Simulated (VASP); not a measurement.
Write the native input for VASP 6.6.1 that does the following.

```yaml
Task: single point
Functional: r2SCAN
Potentials_or_basis: VASP PAW PBE potentials, release 64 (Fe, Co)
Cutoff: 660 eV
k_mesh: 14 × 14 × 14
Occupations: gaussian, width 0.1 eV
Spin: collinear spin, ferromagnetic start
Starting_moments: "[3.41, 2.16] μB"
Dipole_correction: no
Further_INCAR_settings: ALGO = Normal; EDIFF = 1e-06; NBANDS = 20
```

The system is FeCo.

```
Fe Co
1.0
     2.80961    0.00000    0.00000
     0.00000    2.80961    0.00000
     0.00000    0.00000    2.80961
Fe Co
1 1
Direct
  0.50000 0.50000 0.50000
  0.00000 0.00000 0.00000
```

The input as run:

POSCAR

```
FeCo
1.0
    2.8096074557      0.0000000000      0.0000000000
    0.0000000000      2.8096074557      0.0000000000
    0.0000000000      0.0000000000      2.8096074557
Fe Co
1 1
Direct
    0.5000000000      0.5000000000      0.5000000000
    0.0000000000      0.0000000000      0.0000000000
```

INCAR.step1

```
SYSTEM = FeCo
ALGO = Normal
EDIFF = 1E-5
ENCUT = 660
GGA = PE
GGA_COMPAT = .FALSE.
ISMEAR = 0
ISPIN = 2
LASPH = .TRUE.
LCHARG = .FALSE.
LMAXMIX = 4
LREAL = .FALSE.
LWAVE = .TRUE.
MAGMOM = 3.41 2.16
NBANDS = 20
NELM = 200
PREC = Accurate
SIGMA = 0.1
```

INCAR.step2

```
SYSTEM = FeCo
ALGO = Normal
EDIFF = 1E-6
ENCUT = 660
GGA_COMPAT = .FALSE.
ISIF = 2
ISMEAR = 0
ISPIN = 2
ISTART = 1
LASPH = .TRUE.
LCHARG = .TRUE.
LELF = .TRUE.
LMAXMIX = 4
LMIXTAU = .TRUE.
LORBIT = 11
LREAL = .FALSE.
LVHAR = .TRUE.
LWAVE = .FALSE.
MAGMOM = 3.41 2.16
METAGGA = R2SCAN
NBANDS = 20
NELM = 200
PREC = Accurate
SIGMA = 0.1
```

KPOINTS

```
k-points
0
G
  14 14 14
  0 0 0
```

Potentials or basis: VASP PAW PBE potentials, release 64 (Fe, Co).

The run is started by

```sh
$ cat potpaw_PBE.64/Fe/POTCAR potpaw_PBE.64/Co/POTCAR > POTCAR
$ cp INCAR.step1 INCAR
$ mpirun -np 1 vasp_std > vasp.out
$ cp INCAR.step2 INCAR
$ mpirun -np 1 vasp_std > vasp.out
```

Results of the run:

```
Pressure                                              : 6.1 GPa
Net moment                                            : 4.77 μB per cell
Site moments                                          : Fe +3.00; Co +1.86 μB
Valence electrons inside the program's atomic spheres : Fe 7.22; Co 8.34
```

Caveat: the cell stands under pressure; the PAW data sets were made with another functional, which shifts forces and pressure a little.

It took 5.6 min on 1 thread of Intel(R) Xeon(R) Platinum 8259CL CPU @ 2.50GHz (Skylake/Cascade Lake), on a shared host, peak memory 0.25 GiB.
